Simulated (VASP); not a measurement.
Here is a VASP 6.6.1 calculation.

INCAR

```
  ALGO = Normal
  EDIFF = 1E-7
  EDIFFG = -0.03
  ENCUT = 500
  GGA = PS
  GGA_COMPAT = F
  IBRION = 2
  ISIF = 3
  ISMEAR = 1
  LASPH = T
  LCHARG = F
  LREAL = F
  LWAVE = F
  NELM = 120
  NELMIN = 4
  NSW = 80
  PREC = Accurate
  SIGMA = 0.05
```

The input KPOINTS:

```
k-points
0
Gamma
  9 9 9
```

File POSCAR:

```
Al
1.0
    2.8635070000      0.0000000000      0.0000000000
    1.4317535000      2.4798698059      0.0000000000
    1.4317535000      0.8266232686      2.3380436750
Al
1
Direct
    0.0000000000      0.0000000000      0.0000000000
```

Potentials or basis: VASP PAW PBE potentials, release 64 (Al).

Launch:

```console
$ cat potpaw_PBE.64/Al/POTCAR > POTCAR
$ mpirun -np 1 vasp_std > vasp.out
```

(1) Estimate the relaxed cell.

(2) What does it give for the space group after relaxing (to 0.1 Å)?

## Answers

(1) a = 2.845 Å, b = 2.845 Å, c = 2.845 Å, α = 60.00°, β = 60.00°, γ = 60.00°.

(2) Fm-3m (No. 225).

The PBEsol cell relaxation behind this took 5.7 s of wall time on one MPI rank of Intel Xeon 8481C. The host was shared, so the time is rough.
